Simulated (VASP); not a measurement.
Set up this calculation in VASP 6.6.1, as the native input.

* Task: single point
* Functional: PBE
* Potentials or basis: VASP PAW PBE potentials, release 64 (Bi_d, Au)
* Cutoff: 500 eV
* k mesh: 1 × 1 × 1, shifted
* Occupations: gaussian, width 0.272114 eV
* Spin: no spin polarisation
* Dipole correction: no
* Further INCAR settings: ALGO = Normal; EDIFF = 1e-06; NBANDS = 20

The structure of BiAu lies in POSCAR:

```
BiAu
1.0
    2.2231616056     -2.2009520000      0.0000000000
    2.2231616056      2.2009520000      0.0000000000
   -0.1656758554      0.0000000000      5.7035559620
Bi Au
1 1
Direct
    0.0000000000      0.0000000000      0.5000000000
    0.0000000000      0.0000000000      0.0000000000
```

These files were run (other wordings do the same):

INCAR

```
SYSTEM = BiAu
PREC = Accurate
ENCUT = 500
EDIFF = 1E-6
ISMEAR = 0
SIGMA = 0.27211386245988
LREAL = .FALSE.
LASPH = .TRUE.
NELM = 120
ALGO = Normal
ISIF = 2
LWAVE = .FALSE.
LCHARG = .FALSE.
GGA = PE
NBANDS = 20
GGA_COMPAT = .FALSE.
```

KPOINTS

```
Automatic mesh
0
Gamma
  1 1 1
  0.44 0.22 0.32
```

Potentials or basis: VASP PAW PBE potentials, release 64 (Bi_d, Au).

Command:

```bash
$ cat potpaw_PBE.64/Bi_d/POTCAR potpaw_PBE.64/Au/POTCAR > POTCAR
$ mpirun -np 1 vasp_std > vasp.out
```

Results of the run:

| Property | Result |
| --- | --- |
| Pressure | 5.4 GPa |

Caveat: the k points lie up to 2.01 Å⁻¹ apart, too coarse for converged energies, forces and pressures; so wide a smearing shifts energies and pressures.

Wall time 7.5 s on 1 thread of Intel Xeon 8481C, on a shared host, peak memory 0.15 GiB.
